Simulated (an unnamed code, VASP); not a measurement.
Two plane-wave programs on C

POSCAR

```
C
1.0
    2.4558907252      0.0153493170      0.0000000000
   -1.2146524641      2.1191890985      0.0000000000
    0.0000000000      0.0000000000      7.0497855834
C
4
Direct
    0.0000000000      0.0000000000      0.0025000000
    0.0000000000      0.0000000000      0.5025000000
    0.3333333333      0.6666666667      0.0025000000
    0.6666666667      0.3333333333      0.5025000000
```

The input INCAR.step1:

```
ALGO = Normal
EDIFF = 1E-4
ENCUT = 520
GGA = PE
ISMEAR = 0
LASPH = True
LCHARG = False
LREAL = False
LWAVE = True
NBANDS = 16
NELM = 60
PREC = Accurate
SIGMA = 0.15
```

Contents of INCAR.step2:

```
ALGO = Normal
EDIFF = 1E-6
ENCUT = 520
ISIF = 2
ISMEAR = 0
ISTART = 1
LASPH = True
LCHARG = False
LMIXTAU = True
LREAL = False
LWAVE = False
METAGGA = R2SCAN
NBANDS = 16
NELM = 60
PREC = Accurate
SIGMA = 0.15
```

The input KPOINTS:

```
k-points
0
Gamma
  24 24 8
```

Input for the unnamed code:

```yaml
crystal:
  lattice:
    - [2.4558907252, 0.015349317, 0.0]
    - [-1.2146524641, 2.1191890985, 0.0]
    - [0.0, 0.0, 7.0497855834]
  atoms:
    - { symbol: C, position: [0.0, 0.0, 0.0025] }
    - { symbol: C, position: [0.0, 0.0, 0.5025] }
    - { symbol: C, position: [0.3333333333, 0.6666666667, 0.0025] }
    - { symbol: C, position: [0.6666666667, 0.3333333333, 0.5025] }
basis:
  ecutwfc: 500
kpoints:
  mp_grid: { grid: [24, 24, 8] }
hamiltonian:
  xc: r2scan
scf:
  occupations: { method: gaussian, width: 0.15 }
output:
  forces: true
  stress: true
  eigenvalues: true
```

Change from the starting cell: strain +0.0125 x Voigt [0, 0, 0, 0, 0, 1], atoms carried along.

Alike in both runs: task single point; functional r2SCAN; k mesh 24 × 24 × 8; occupations gaussian, width 0.15 eV; no spin polarisation.

|  | VASP | unnamed code |
| --- | --- | --- |
| version | VASP 6.6.1 | unnamed code |
| potentials or method | VASP PAW PBE potentials, release 64 (C) | scalar-relativistic, plane waves, PAW |
| plane-wave cutoff (eV) | 520 | 500 |
| valence electrons in the cell | 16 | 16 |

```tsv
	VASP	unnamed code	unnamed code less VASP
gap on the k mesh at the Fermi level (eV)	0.03	0.03	0.000
least direct gap on the mesh (eV)	0.03	0.03	0.000
pressure (GPa)	0.7	0.1	-0.64
traceless stress, the component that is largest in VASP (GPa)	-5.66	-5.63	+0.028
rms of the force components (eV/Å)	0.079	0.077	-0.0026
```

VASP's potentials were made for PBE, not for r2SCAN. Atom by atom the forces differ by 0.003 eV/Å (rms over components).

Time and hardware:

- unnamed code: 51 s of wall time on 1 thread of an Intel Xeon at 2.7 GHz, started by `dft run input.yaml --threads 1 --pin off --max-ram 2560MiB --backend cpu --events-out ev --progress --plain --runs-dir out`.

Each run was timed once on a shared host, so it is rough. A time includes anything else that the run computed. The unnamed code was a development build.
